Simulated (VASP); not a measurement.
# Li2MgTl in VASP: further runs

Runs on Li2MgTl. Level: PBE. Tasks: single point.

Program: VASP 6.6.1. These are calculated values, not measurements. Logs are shortened: lines on timing, memory, paths and dates and some standing lists are left out, and cuts for length are marked.

## Step 1: The cell of the first run

The cell holds a disordered packing, 8 atoms: a = 5.594 Å, b = 4.708 Å, c = 6.211 Å, α = 91.45°, β = 87.70°, γ = 103.54°.

## Step 2: Single point, PBE

Contents of INCAR:

```
PREC     = Accurate       # precision mode
ENCUT    = 650            # plane-wave cutoff, eV
EDIFF    = 1E-6           # SCF threshold, eV
ISMEAR   = -1             # smearing method
SIGMA    = 0.1            # smearing width, eV
LREAL    = False          # projectors in reciprocal space
LASPH    = True           # aspherical terms in the spheres
NELM     = 120            # most SCF steps
ALGO     = Normal         # electronic algorithm
ISIF     = 2              # what is computed and relaxed
LWAVE    = False          # write WAVECAR
LCHARG   = False          # write CHGCAR
GGA      = PE             # functional
NBANDS   = 31             # bands
GGA_COMPAT= False
```

Contents of KPOINTS:

```
regular mesh
0
Gamma
  3 3 3
```

Contents of POSCAR:

```
Li2MgTl
1.0
    5.5723300000      0.3962510000      0.2990380000
   -1.4036920000      4.4761460000     -0.3941170000
   -0.1070220000      0.3470290000      6.2004910000
Li Tl Mg
4 2 2
Direct
    0.4553079013      0.0170329394      0.6413062460
    0.9878715423      0.2043363083      0.8595614900
    0.5186063973      0.5459268860      0.3820782978
    0.4437524327      0.2140582550      0.0501965340
    0.7726637823      0.0949806344      0.2697671282
    0.1162707429      0.7522021683      0.1163011593
    0.6179970068      0.7141444044      0.8941196530
    0.9037903684      0.5640720182      0.5273289982
```

Potentials or basis: VASP PAW PBE potentials, release 64 (Li_sv, Tl_d, Mg).

Run with:

```console
$ cat potpaw_PBE.64/Li_sv/POTCAR potpaw_PBE.64/Tl_d/POTCAR potpaw_PBE.64/Mg/POTCAR > POTCAR
$ mpirun -np 1 vasp_std > vasp.out
```

OUTCAR:

```text
PREC = Accurate
   ENCUT = 650
   EDIFF = 1E-6
   ISMEAR = -1
   LREAL = False
   LASPH = True
   NELM = 120
   ISIF = 2
   GGA = PE

 ion  position               nearest neighbor table
   1  0.455  0.017  0.641-   7 2.48   5 2.83
   2  0.988  0.204  0.860-   7 2.72   5 2.78   8 2.82   6 2.93   6 2.95
   3  0.519  0.546  0.382-   8 2.35   4 2.54   5 2.73   5 2.88   6 3.18
   4  0.444  0.214  0.050-   5 2.51   6 2.52   7 2.53   3 2.54   7 2.88
   5  0.773  0.095  0.270-   4 2.51   8 2.67   3 2.73   2 2.78   1 2.83   3 2.88   6 2.90   7 2.94
                             8 3.24   6 3.38   6 3.80
   6  0.116  0.752  0.116-   4 2.52   8 2.84   5 2.90   2 2.93   2 2.95   7 3.12   7 3.13   3 3.18
                             5 3.38   5 3.80
   7  0.618  0.714  0.894-   1 2.48   4 2.53   2 2.72   4 2.88   8 2.90   5 2.94   6 3.12   6 3.13

   8  0.904  0.564  0.527-   3 2.35   5 2.67   2 2.82   6 2.84   7 2.90   5 3.24

  LATTYP: Found a triclinic cell.
 ALAT       =     4.7076068712
 B/A-ratio  =     2.4592153122
 C/A-ratio  =     1.6352264296
 COS(alpha) =     0.0026293822
 COS(beta)  =     0.5911123344
 COS(gamma) =     0.7137103377

  Lattice vectors:

 A1 = (   1.4036920000,  -4.4761460000,   0.3941170000)
 A2 = (  -2.8719680000,  -9.0015140000,   6.6896870000)
 A3 = (   1.5107140000,  -4.8231750000,  -5.8063740000)

Analysis of symmetry for initial positions (statically):
=====================================================================
 Subroutine PRICEL returns:
 Original cell was already a primitive cell.

 Routine SETGRP: Setting up the symmetry group for a
 triclinic supercell.

 Subroutine GETGRP returns: Found  1 space group operations
 (whereof  1 operations were pure point group operations)
 out of a pool of  2 trial point group operations.

The static configuration has the point symmetry C_1 .

Analysis of symmetry for dynamics (positions and initial velocities):
=====================================================================
 Subroutine PRICEL returns:
 Original cell was already a primitive cell.

 Routine SETGRP: Setting up the symmetry group for a
 triclinic supercell.

 Subroutine GETGRP returns: Found  1 space group operations
 (whereof  1 operations were pure point group operations)
 out of a pool of  2 trial point group operations.

The dynamic configuration has the point symmetry C_1 .

 Subroutine INISYM returns: Found  1 space group operations
 (whereof  1 operations are pure point group operations),
 and found     1 'primitive' translations

----------------------------------------------------------------------------------------

                                     Primitive cell

  volume of cell :     158.8814

  direct lattice vectors                    reciprocal lattice vectors
     5.572330000  0.396251000  0.299038000     0.175546536  0.055045844 -0.000050829
    -1.403692000  4.476146000 -0.394117000    -0.014810899  0.217666722 -0.012438008
    -0.107022000  0.347029000  6.200491000    -0.009407692  0.011180624  0.160489414

  length of vectors
     5.594399003  4.707606871  6.211116766     0.183974547  0.218524298  0.161153229

  position of ions in fractional coordinates (direct lattice)
     0.455307901  0.017032939  0.641306246
     0.987871542  0.204336308  0.859561490
     0.518606397  0.545926886  0.382078298
     0.443752433  0.214058255  0.050196534
     0.772663782  0.094980634  0.269767128
     0.116270743  0.752202168  0.116301159
     0.617997007  0.714144404  0.894119653
     0.903790368  0.564072018  0.527328998

  ion indices of the primitive-cell ions
   primitive index   ion index
                 1           1
                 2           2
                 3           3
                 4           4
                 5           5
                 6           6
                 7           7
                 8           8

----------------------------------------------------------------------------------------

 KPOINTS: regular mesh

Automatic generation of k-mesh.
 Grid dimensions read from file:
 generate k-points for:    3    3    3

 Generating k-lattice:

  Cartesian coordinates                     Fractional coordinates (reciprocal lattice)
     0.058515512  0.018348615 -0.000016943     0.333333333 -0.000000000  0.000000000
    -0.004936966  0.072555574 -0.004146003     0.000000000  0.333333333  0.000000000
    -0.003135897  0.003726875  0.053496471     0.000000000  0.000000000  0.333333333

  Length of vectors
     0.061324849  0.072841433  0.053717743

  Shift w.r.t. Gamma in fractional coordinates (k-lattice)
     0.000000000  0.000000000  0.000000000

 Subroutine IBZKPT returns following result:
 ===========================================

 Found     14 irreducible k-points:

 Following reciprocal coordinates:
            Coordinates               Weight
  0.000000  0.000000  0.000000      1.000000
  0.333333 -0.000000  0.000000      2.000000
  0.000000  0.333333  0.000000      2.000000
  0.333333  0.333333  0.000000      2.000000
 -0.333333  0.333333  0.000000      2.000000
  0.000000 -0.000000  0.333333      2.000000
  0.333333 -0.000000  0.333333      2.000000
 -0.333333  0.000000  0.333333      2.000000
  0.000000  0.333333  0.333333      2.000000
  0.333333  0.333333  0.333333      2.000000
 -0.333333  0.333333  0.333333      2.000000
  0.000000 -0.333333  0.333333      2.000000
  0.333333 -0.333333  0.333333      2.000000
 -0.333333 -0.333333  0.333333      2.000000
   k-points           NKPTS =     14   k-points in BZ     NKDIM =     14   number of bands    NBANDS=     31
   number of dos      NEDOS =    301   number of ions     NIONS =      8
   total plane-waves  NPLWV = 103680
   dimension x,y,z NGX =    48 NGY =   40 NGZ =   54
   dimension x,y,z NGXF=    96 NGYF=   80 NGZF=  108
   ions per type =               4   2   2
   NGX,Y,Z   is equivalent  to a cutoff of  14.26, 14.13, 14.45 a.u.
   NGXF,Y,Z  is equivalent  to a cutoff of  28.53, 28.25, 28.91 a.u.
 SYSTEM =  unknown system
   PREC   = accura    normal or accurate (medium, high low for compatibility)
   ISTART =      0    job   : 0-new  1-cont  2-samecut
   ICHARG =      2    charge: 1-file 2-atom 10-const
   ISPIN  =      1    spin polarized calculation?
   LNONCOLLINEAR =      F non collinear calculations
   LSORBIT =      F    spin-orbit coupling
   LASPH  =      T    aspherical Exc in radial PAW
   ENCUT  =  650.0 eV  47.77 Ry    6.91 a.u.  11.63  9.79 12.91*2*pi/ulx,y,z
   NELM   =    120;   NELMIN=  2; NELMDL= -5     # of ELM steps
   EDIFF  = 0.1E-05   stopping-criterion for ELM
   LREAL  =      F    real-space projection
   EDIFFG = 0.1E-04   stopping-criterion for IOM
   NSW    =      0    number of steps for IOM
   IBRION =     -1    ionic relax: 0-MD 1-quasi-New 2-CG
   NFREE  =      0    steps in history (QN), initial steepest desc. (CG)
   ISIF   =      2    stress and relaxation
   ISYM   =      2    0-nonsym 1-usesym 2-fastsym
   POTIM  = 0.5000    time-step for ionic-motion
   TEBEG  =    0.0;   TEEND  =   0.0 temperature during run
   PSTRESS=    0.0 pullay stress
   NELECT =      42.0000    total number of electrons
   NUPDOWN=      -1.0000    fix difference up-down
   EMIN   =  10.00;   EMAX   =-10.00  energy-range for DOS
   EFERMI =   0.00;   METHOD = LEGACY
   ISMEAR =    -1;   SIGMA  =   0.10  broadening in eV -4-tet -1-fermi 0-gaus
   EFERMI_NEDOS =   21; number of points for ismear=-14 and -15
   IALGO  =     38    algorithm
   IMIX   =      4    mixing-type and parameters
     AMIX     =   0.40;   BMIX     =  1.00
     AMIX_MAG =   1.60;   BMIX_MAG =  1.00
  volume/ion in A,a.u.               =      19.86       134.02
  Fermi-wavevector in a.u.,A,eV,Ry     =   1.050671  1.985481 15.019615  1.103911
  Thomas-Fermi vector in A             =   2.185684
   LORBIT       =      0    0 simple, 1 ext, 2 COOP (PROOUT), +10 PAW based schemes
   GGA     = PE    functional components
   LHFCALC =     F    Hartree Fock is set to
   AEXX    =    0.0000 exact exchange contribution
   IVDW    =     0    specifies the selected vdW correction
   LEPSILON=     F    determine dielectric tensor
   LRPA    =     F    only Hartree local field effects (RPA)
 non-spin polarized calculation
  energy-cutoff  :      650.00
  volume of cell :      158.88
 maximum number of plane-waves:      5998
 NGX is ok and might be reduce to    48

 number of electron      41.9999999 magnetization

 Free energy of the ion-electron system (eV)
  ---------------------------------------------------
  ext. energy  EPLUGINS =         0.00000000
  ---------------------------------------------------
  free energy    TOTEN  =       -13.75421484 eV

  energy without entropy =      -13.66814099  energy(sigma->0) =      -13.71117792

 E-fermi :   3.9568     XC(G=0):  -8.8379

 val. band max:        3.9506437355   @ k =  -0.3333   0.3333   0.3333
 cond. band min:       3.9767727137   @ k =   0.0000   0.3333   0.0000
 fundamental gap:      0.0261289781
 Fermi energy:         3.9568446181

 k-point     1 :       0.0000    0.0000    0.0000
  band No.  band energies     occupation
      1     -42.9795      2.00000
      2     -42.8084      2.00000
      3     -42.7627      2.00000
      4     -42.7316      2.00000
      5      -8.3068      2.00000
      6      -8.1297      2.00000
[... 23 lines left out ...]
     30       8.7372      0.00000
     31       9.0066      0.00000

 k-point     2 :       0.3333   -0.0000    0.0000
  band No.  band energies     occupation
      1     -42.9795      2.00000
      2     -42.8083      2.00000
      3     -42.7625      2.00000
      4     -42.7318      2.00000
      5      -8.3125      2.00000
      6      -8.1242      2.00000
[... 23 lines left out ...]
     30       9.0925      0.00000
     31       9.3756      0.00000

 k-point     3 :       0.0000    0.3333    0.0000
  band No.  band energies     occupation
      1     -42.9793      2.00000
      2     -42.8086      2.00000
      3     -42.7627      2.00000
      4     -42.7315      2.00000
      5      -8.2696      2.00000
      6      -8.0995      2.00000
[... 23 lines left out ...]
     30       8.5899      0.00000
     31       9.4280      0.00000

 k-point     4 :       0.3333    0.3333    0.0000
  band No.  band energies     occupation
      1     -42.9793      2.00000
      2     -42.8086      2.00000
      3     -42.7625      2.00000
      4     -42.7318      2.00000
      5      -8.2799      2.00000
      6      -8.0895      2.00000
[... 23 lines left out ...]
     30       9.7675      0.00000
     31      10.2360      0.00000

 k-point     5 :      -0.3333    0.3333    0.0000
  band No.  band energies     occupation
      1     -42.9793      2.00000
      2     -42.8086      2.00000
      3     -42.7625      2.00000
      4     -42.7318      2.00000
      5      -8.2742      2.00000
      6      -8.0958      2.00000
[... 23 lines left out ...]
     30       9.6575      0.00000
     31      10.4316      0.00000
[... 202 lines left out ...]
     30       9.6845      0.00000
     31      10.0390      0.00000

 k-point    12 :       0.0000   -0.3333    0.3333
  band No.  band energies     occupation
      1     -42.9793      2.00000
      2     -42.8086      2.00000
      3     -42.7627      2.00000
      4     -42.7316      2.00000
      5      -8.2697      2.00000
      6      -8.1004      2.00000
[... 23 lines left out ...]
     30       8.9199      0.00000
     31       9.8459      0.00000

 k-point    13 :       0.3333   -0.3333    0.3333
  band No.  band energies     occupation
      1     -42.9793      2.00000
      2     -42.8085      2.00000
      3     -42.7625      2.00000
      4     -42.7318      2.00000
      5      -8.2740      2.00000
      6      -8.0969      2.00000
[... 23 lines left out ...]
     30       9.1393      0.00000
     31      10.1197      0.00000

 k-point    14 :      -0.3333   -0.3333    0.3333
  band No.  band energies     occupation
      1     -42.9793      2.00000
      2     -42.8085      2.00000
      3     -42.7625      2.00000
      4     -42.7318      2.00000
      5      -8.2796      2.00000
      6      -8.0903      2.00000
[... 23 lines left out ...]
     30       8.9114      0.00000
     31       9.6892      0.00000

------------------------ aborting loop because EDIFF is reached ----------------------------------------

  FORCE on cell =-STRESS in cart. coord.  units (eV):
  Direction    XX          YY          ZZ          XY          YZ          ZX
  --------------------------------------------------------------------------------------
  -------------------------------------------------------------------------------------
  Total        4.5950138      8.8180253      6.1760421      0.1548750     -0.4731747      1.1392600
  in kB       46.3366302     88.9219473     62.2798946      1.5617767     -4.7715468     11.4884246
  external PRESSURE =      65.8461574 kB  Pullay stress =       0.0000000 kB

 VOLUME and BASIS-vectors are now :
 -----------------------------------------------------------------------------
  energy-cutoff  :      650.00
  volume of cell :      158.88
      direct lattice vectors                 reciprocal lattice vectors
     5.572330000  0.396251000  0.299038000     0.175546536  0.055045844 -0.000050829
    -1.403692000  4.476146000 -0.394117000    -0.014810899  0.217666722 -0.012438008
    -0.107022000  0.347029000  6.200491000    -0.009407692  0.011180624  0.160489414

 POSITION                                       TOTAL-FORCE (eV/Angst)
 -----------------------------------------------------------------------------------
      2.44458      0.47921      4.10585        -0.544681      0.459934     -0.684484
      5.12593      1.60438      5.54458         0.174915      0.218862     -0.203948
      2.08264      2.78174      2.30900        -1.355506     -0.130420     -0.230602
      2.16689      1.15141      0.35958        -0.403149     -0.139134     -0.081566
      4.14334      0.82493      1.86631        -0.050794     -0.016168      0.533879
     -0.42041      3.45340      0.45944         0.898957     -0.885505     -0.518175
      2.34555      3.75178      5.44733         0.129034     -0.541646      0.051316
      4.18800      3.06600      3.31766         1.151224      1.034078      1.133580
 -----------------------------------------------------------------------------------
    total drift:                                0.000152     -0.000717      0.000302

  FREE ENERGIE OF THE ION-ELECTRON SYSTEM (eV)
  ---------------------------------------------------
  free  energy   TOTEN  =       -13.7542148422 eV

  energy  without entropy=      -13.6681409915  energy(sigma->0) =      -13.71117792
```

Run time: 69 s. Hardware: 1 thread of Intel Xeon (Emerald Rapids), shared host; peak memory 0.36 GiB.

What came out:

| Property | Result |
| --- | --- |
| Free energy | -13.7542 eV |
| Pressure | 6.6 GPa |
| Largest force | 1.918 eV/Å |
| Band gap on the k mesh | zero (bands 21 and 22 overlap by 0.84 eV) |

Forces in eV/Å, atoms in the order of the input:
```
Li  -0.545  0.460 -0.684
Li   0.175  0.219 -0.204
Li  -1.356 -0.130 -0.231
Li  -0.403 -0.139 -0.082
Tl  -0.051 -0.016  0.534
Tl   0.899 -0.886 -0.518
Mg   0.129 -0.542  0.051
Mg   1.151  1.034  1.134
```

Caveat: the k points lie up to 0.46 Å⁻¹ apart, too coarse for converged energies and pressures of a metal; spin-orbit coupling is left out, which moves the levels of the heavy elements.

(Part 1 of 2 ends here.)

The gap in the log of VASP goes by the Fermi energy; the results here count the filled bands.